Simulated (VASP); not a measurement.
# AlN (Fm-3m) in VASP: single point with PBE-based screened hybrid with 15 % exact exchange

Aim: the single point of AlN with PBE-based screened hybrid with 15 % exact exchange.

Program: VASP 6.6.1. These are calculated values, not measurements. Logs are shortened: lines on timing, memory, paths and dates and some standing lists are left out, and cuts for length are marked.

## 1. The cell of the first run

The structure is cubic, space group Fm-3m (No. 225). The conventional cell has a = 4.069 Å, b = 4.069 Å, c = 4.069 Å, α = 90.00°, β = 90.00°, γ = 90.00°. Al (site symmetry m-3m) has 6 N at 2.03 Å within 2.7 Å. Within 2.7 Å of N (site symmetry m-3m) lie 6 Al at 2.03 Å.

## 2. Single point, PBE-based screened hybrid with 15 % exact exchange

POSCAR

```
AlN
1.0
    0.0000000000      2.0345180000      2.0345180000
    2.0345180000      0.0000000000      2.0345180000
    2.0345180000      2.0345180000      0.0000000000
Al N
1 1
Direct
    0.5000000000      0.5000000000      0.5000000000
    0.0000000000      0.0000000000      0.0000000000
```

INCAR.step1

```
SYSTEM = AlN
  PREC = Accurate
  ENCUT = 640
  EDIFF = 1E-5
  ISMEAR = -1
  SIGMA = 0.05
  LREAL = .FALSE.
  LASPH = .TRUE.
  NELM = 120
  ALGO = Normal
  ISIF = 2
  LWAVE = .TRUE.
  LCHARG = .FALSE.
  NBANDS = 11
  GGA = PE
  GGA_COMPAT = .FALSE.
  KPAR = 8
```

INCAR.step2

```
SYSTEM = AlN
  PREC = Accurate
  ENCUT = 640
  EDIFF = 1E-6
  ISMEAR = -1
  SIGMA = 0.05
  LREAL = .FALSE.
  LASPH = .TRUE.
  NELM = 120
  ALGO = Normal
  ISIF = 2
  LWAVE = .FALSE.
  LCHARG = .FALSE.
  GGA = PE
  LHFCALC = .TRUE.
  AEXX = 0.15
  HFSCREEN = 0.2
  PRECFOCK = Normal
  NBANDS = 11
  ISTART = 1
  GGA_COMPAT = .FALSE.
  KPAR = 8
```

KPOINTS

```
Automatic mesh
0
G
  6 6 6
  0 0 0
```

Potentials or basis: VASP PAW PBE potentials, release 64 (Al, N).

Run with:

```sh
$ cat potpaw_PBE.64/Al/POTCAR potpaw_PBE.64/N/POTCAR > POTCAR
$ cp INCAR.step1 INCAR
$ mpirun -np 8 vasp_std > vasp.out
$ cp INCAR.step2 INCAR
$ mpirun -np 8 vasp_std > vasp.out
```

OUTCAR:

```text
SYSTEM = AlN
   PREC = Accurate
   ENCUT = 640
   EDIFF = 1E-6
   ISMEAR = -1
   LREAL = .FALSE.
   LASPH = .TRUE.
   NELM = 120
   ISIF = 2
   GGA = PE
   LHFCALC = .TRUE.
   AEXX = 0.15
   HFSCREEN = 0.2
   PRECFOCK = Normal
   ISTART = 1

 ion  position               nearest neighbor table
   1  0.500  0.500  0.500-   2 2.03   2 2.03   2 2.03   2 2.03   2 2.03   2 2.03
   2  0.000  0.000  0.000-   1 2.03   1 2.03   1 2.03   1 2.03   1 2.03   1 2.03

  LATTYP: Found a face centered cubic cell.
 ALAT       =     4.0690360000

  Lattice vectors:

 A1 = (   0.0000000000,   2.0345180000,   2.0345180000)
 A2 = (   2.0345180000,   0.0000000000,   2.0345180000)
 A3 = (   2.0345180000,   2.0345180000,   0.0000000000)

Analysis of symmetry for initial positions (statically):
=====================================================================
 Subroutine PRICEL returns:
 Original cell was already a primitive cell.

 Routine SETGRP: Setting up the symmetry group for a
 face centered cubic supercell.

 Subroutine GETGRP returns: Found 48 space group operations
 (whereof 48 operations were pure point group operations)
 out of a pool of 48 trial point group operations.

The static configuration has the point symmetry O_h .

Analysis of symmetry for dynamics (positions and initial velocities):
=====================================================================
 Subroutine PRICEL returns:
 Original cell was already a primitive cell.

 Routine SETGRP: Setting up the symmetry group for a
 face centered cubic supercell.

 Subroutine GETGRP returns: Found 48 space group operations
 (whereof 48 operations were pure point group operations)
 out of a pool of 48 trial point group operations.

The dynamic configuration has the point symmetry O_h .

 Subroutine INISYM returns: Found 48 space group operations
 (whereof 48 operations are pure point group operations),
 and found     1 'primitive' translations

----------------------------------------------------------------------------------------

                                     Primitive cell

  volume of cell :      16.8428

  direct lattice vectors                    reciprocal lattice vectors
     0.000000000  2.034518000  2.034518000    -0.245758455  0.245758455  0.245758455
     2.034518000  0.000000000  2.034518000     0.245758455 -0.245758455  0.245758455
     2.034518000  2.034518000  0.000000000     0.245758455  0.245758455 -0.245758455

  length of vectors
     2.877242948  2.877242948  2.877242948     0.425666130  0.425666130  0.425666130

  position of ions in fractional coordinates (direct lattice)
     0.500000000  0.500000000  0.500000000
     0.000000000  0.000000000  0.000000000

  ion indices of the primitive-cell ions
   primitive index   ion index
                 1           1
                 2           2

----------------------------------------------------------------------------------------

 KPOINTS: Automatic mesh

Automatic generation of k-mesh.
 Grid dimensions read from file:
 generate k-points for:    6    6    6

 Generating k-lattice:

  Cartesian coordinates                     Fractional coordinates (reciprocal lattice)
    -0.040959742  0.040959742  0.040959742     0.166666667  0.000000000  0.000000000
     0.040959742 -0.040959742  0.040959742     0.000000000  0.166666667  0.000000000
     0.040959742  0.040959742 -0.040959742     0.000000000  0.000000000  0.166666667

  Length of vectors
     0.070944355  0.070944355  0.070944355

  Shift w.r.t. Gamma in fractional coordinates (k-lattice)
     0.000000000  0.000000000  0.000000000

 Subroutine IBZKPT returns following result:
 ===========================================

 Found     16 irreducible k-points:

 Following reciprocal coordinates:
            Coordinates               Weight
  0.000000  0.000000  0.000000      1.000000
  0.166667  0.000000  0.000000      8.000000
  0.333333  0.000000  0.000000      8.000000
  0.500000  0.000000  0.000000      4.000000
  0.166667  0.166667  0.000000      6.000000
  0.333333  0.166667  0.000000     24.000000
[... 8 lines left out ...]
 -0.333333  0.333333  0.166667     24.000000
 -0.333333  0.500000  0.166667     12.000000
   k-points           NKPTS =     16   k-points in BZ     NKDIM =    216   number of bands    NBANDS=     11
   number of dos      NEDOS =    301   number of ions     NIONS =      2
   total plane-waves  NPLWV =  13824
   dimension x,y,z NGX =    24 NGY =   24 NGZ =   24
   dimension x,y,z NGXF=    48 NGYF=   48 NGZF=   48
   ions per type =               1   1
   NGX,Y,Z   is equivalent  to a cutoff of  13.87, 13.87, 13.87 a.u.
   NGXF,Y,Z  is equivalent  to a cutoff of  27.73, 27.73, 27.73 a.u.
 SYSTEM =  AlN
   PREC   = accura    normal or accurate (medium, high low for compatibility)
   ISTART =      1    job   : 0-new  1-cont  2-samecut
   ICHARG =      0    charge: 1-file 2-atom 10-const
   ISPIN  =      1    spin polarized calculation?
   LNONCOLLINEAR =      F non collinear calculations
   LSORBIT =      F    spin-orbit coupling
   LASPH  =      T    aspherical Exc in radial PAW
   ENCUT  =  640.0 eV  47.04 Ry    6.86 a.u.   5.94  5.94  5.94*2*pi/ulx,y,z
   NELM   =    120;   NELMIN=  2; NELMDL=  0     # of ELM steps
   EDIFF  = 0.1E-05   stopping-criterion for ELM
   LREAL  =      F    real-space projection
   EDIFFG = 0.1E-04   stopping-criterion for IOM
   NSW    =      0    number of steps for IOM
   IBRION =     -1    ionic relax: 0-MD 1-quasi-New 2-CG
   NFREE  =      0    steps in history (QN), initial steepest desc. (CG)
   ISIF   =      2    stress and relaxation
   ISYM   =      3    0-nonsym 1-usesym 2-fastsym
   POTIM  = 0.5000    time-step for ionic-motion
   TEBEG  =    0.0;   TEEND  =   0.0 temperature during run
   PSTRESS=    0.0 pullay stress
   NELECT =       8.0000    total number of electrons
   NUPDOWN=      -1.0000    fix difference up-down
   EMIN   =  10.00;   EMAX   =-10.00  energy-range for DOS
   EFERMI =   0.00;   METHOD = LEGACY
   ISMEAR =    -1;   SIGMA  =   0.05  broadening in eV -4-tet -1-fermi 0-gaus
   EFERMI_NEDOS =   21; number of points for ismear=-14 and -15
   IALGO  =     38    algorithm
   IMIX   =      1    mixing-type and parameters
     AMIX     =   0.40;   BMIX     =  1.00
     AMIX_MAG =   1.60;   BMIX_MAG =  1.00
  volume/ion in A,a.u.               =       8.42        56.83
  Fermi-wavevector in a.u.,A,eV,Ry     =   1.277321  2.413786 22.198561  1.631548
  Thomas-Fermi vector in A             =   2.409927
   LORBIT       =      0    0 simple, 1 ext, 2 COOP (PROOUT), +10 PAW based schemes
   GGA     = PE    functional components
   LHFCALC =     T    Hartree Fock is set to
   PRECFOCK=normal    Normal, Fast or Accurate (Low or Medium for compatibility)
   ENCUT4O =  -1.0   cutoff for four orbital integrals eV
   NKREDX  =     1    reduce k-point grid by
   NKREDY  =     1    reduce k-point grid by
   NKREDZ  =     1    reduce k-point grid by
   AEXX    =    0.1500 exact exchange contribution
   HFSCREEN=    0.2000 screening length (either q_TF or 0.3 A-1)
   HFSCREENC=   0.2000 screening length for correlation (either q_TF or 0.3 A-1)
   ENCUTFOCK=  -1.0 apply spherical cutoff to Coloumb kernel
   IVDW    =     0    specifies the selected vdW correction
   LEPSILON=     F    determine dielectric tensor
   LRPA    =     F    only Hartree local field effects (RPA)
 non-spin polarized calculation
  energy-cutoff  :      640.00
  volume of cell :       16.84
 maximum number of plane-waves:       636
  NGX = 18; NGY = 18; NGZ = 18

 number of electron       7.9999999 magnetization

 Free energy of the ion-electron system (eV)
  ---------------------------------------------------
  ext. energy  EPLUGINS =         0.00000000
  ---------------------------------------------------
  free energy    TOTEN  =       -16.09616580 eV

  energy without entropy =      -16.09616580  energy(sigma->0) =      -16.09616580

 E-fermi :  10.2398     XC(G=0): -10.8620

 val. band max:        9.2091419106   @ k =   0.0000   0.0000   0.0000
 cond. band min:      14.4520954627   @ k =   0.5000   0.5000   0.0000
 fundamental gap:      5.2429535520
 Fermi energy:        10.2397949904

 k-point     1 :       0.0000    0.0000    0.0000
  band No.  band energies     occupation
      1      -9.1757      2.00000
      2       9.2091      2.00000
      3       9.2091      2.00000
      4       9.2091      2.00000
      5      15.5203      0.00000
      6      22.2952      0.00000
      7      22.2952      0.00000
      8      22.2952      0.00000
      9      27.4092      0.00000
     10      28.0074      0.00000
     11      28.0074      0.00000

 k-point     2 :       0.1667    0.0000    0.0000
  band No.  band energies     occupation
      1      -8.5993      2.00000
      2       6.7192      2.00000
      3       8.8968      2.00000
      4       8.8968      2.00000
      5      16.7522      0.00000
      6      20.8596      0.00000
      7      22.8204      0.00000
      8      22.8204      0.00000
      9      25.7022      0.00000
     10      25.7022      0.00000
     11      27.9891      0.00000

 k-point     3 :       0.3333    0.0000    0.0000
  band No.  band energies     occupation
      1      -7.0690      2.00000
      2       2.7482      2.00000
      3       8.3559      2.00000
      4       8.3559      2.00000
      5      16.4626      0.00000
      6      21.6821      0.00000
      7      21.6821      0.00000
      8      22.3403      0.00000
      9      26.6581      0.00000
     10      28.0664      0.00000
     11      28.0664      0.00000
[... 155 lines left out ...]
 k-point    15 :      -0.3333    0.3333    0.1667
  band No.  band energies     occupation
      1      -5.0569      2.00000
      2       2.1865      2.00000
      3       4.3300      2.00000
      4       6.4395      2.00000
      5      18.1437      0.00000
      6      19.4104      0.00000
      7      21.7798      0.00000
      8      23.2568      0.00000
      9      28.2371      0.00000
     10      29.4421      0.00000
     11      35.0973      0.00000

 k-point    16 :      -0.3333    0.5000    0.1667
  band No.  band energies     occupation
      1      -4.7506      2.00000
      2       2.3672      2.00000
      3       4.5373      2.00000
      4       5.4307      2.00000
      5      16.8657      0.00000
      6      18.3929      0.00000
      7      22.8718      0.00000
      8      23.7638      0.00000
      9      28.2752      0.00000
     10      31.8644      0.00000
     11      35.1770      0.00000

------------------------ aborting loop because EDIFF is reached ----------------------------------------

  FORCE on cell =-STRESS in cart. coord.  units (eV):
  Direction    XX          YY          ZZ          XY          YZ          ZX
  --------------------------------------------------------------------------------------
  -------------------------------------------------------------------------------------
  Total       -0.4949300     -0.4949300     -0.4949300     -0.0000000     -0.0000000      0.0000000
  in kB      -47.0803571    -47.0803571    -47.0803571     -0.0000000     -0.0000000      0.0000000
  external PRESSURE =     -47.0803571 kB  Pullay stress =       0.0000000 kB

 VOLUME and BASIS-vectors are now :
 -----------------------------------------------------------------------------
  energy-cutoff  :      640.00
  volume of cell :       16.84
      direct lattice vectors                 reciprocal lattice vectors
     0.000000000  2.034518000  2.034518000    -0.245758455  0.245758455  0.245758455
     2.034518000  0.000000000  2.034518000     0.245758455 -0.245758455  0.245758455
     2.034518000  2.034518000  0.000000000     0.245758455  0.245758455 -0.245758455

 POSITION                                       TOTAL-FORCE (eV/Angst)
 -----------------------------------------------------------------------------------
      2.03452      2.03452      2.03452         0.000000      0.000000      0.000000
      0.00000      0.00000      0.00000        -0.000000     -0.000000     -0.000000
 -----------------------------------------------------------------------------------
    total drift:                               -0.000000     -0.000000     -0.000000

  FREE ENERGIE OF THE ION-ELECTRON SYSTEM (eV)
  ---------------------------------------------------
  free  energy   TOTEN  =       -16.0961658025 eV

  energy  without entropy=      -16.0961658025  energy(sigma->0) =      -16.09616580
```

It took 47 s on 8 MPI ranks of Intel Xeon 6975P-C (Granite Rapids), shared host; peak memory 0.22 GiB.

Results:

```
Free energy            : -16.0962 eV
Pressure               : -4.7 GPa
Band gap on the k mesh : 5.24 eV (least direct gap 6.31 eV)
```

Levels at points of the mesh, in eV from the valence-band top:
```
           k point  band 2  band 3  band 4  band 5  band 6  band 7
(0.00, 0.00, 0.00)    0.00    0.00    0.00    6.31   13.09   13.09
(0.50, 0.00, 0.00)   -8.60   -1.09   -1.09    6.85   11.80   11.80
(0.50, 0.50, 0.00)   -7.64   -2.90   -2.90    5.24    6.12   15.13
```

Caveat: the k points lie up to 0.45 Å⁻¹ apart; the PAW data sets were made with another functional, which shifts forces and pressure a little.
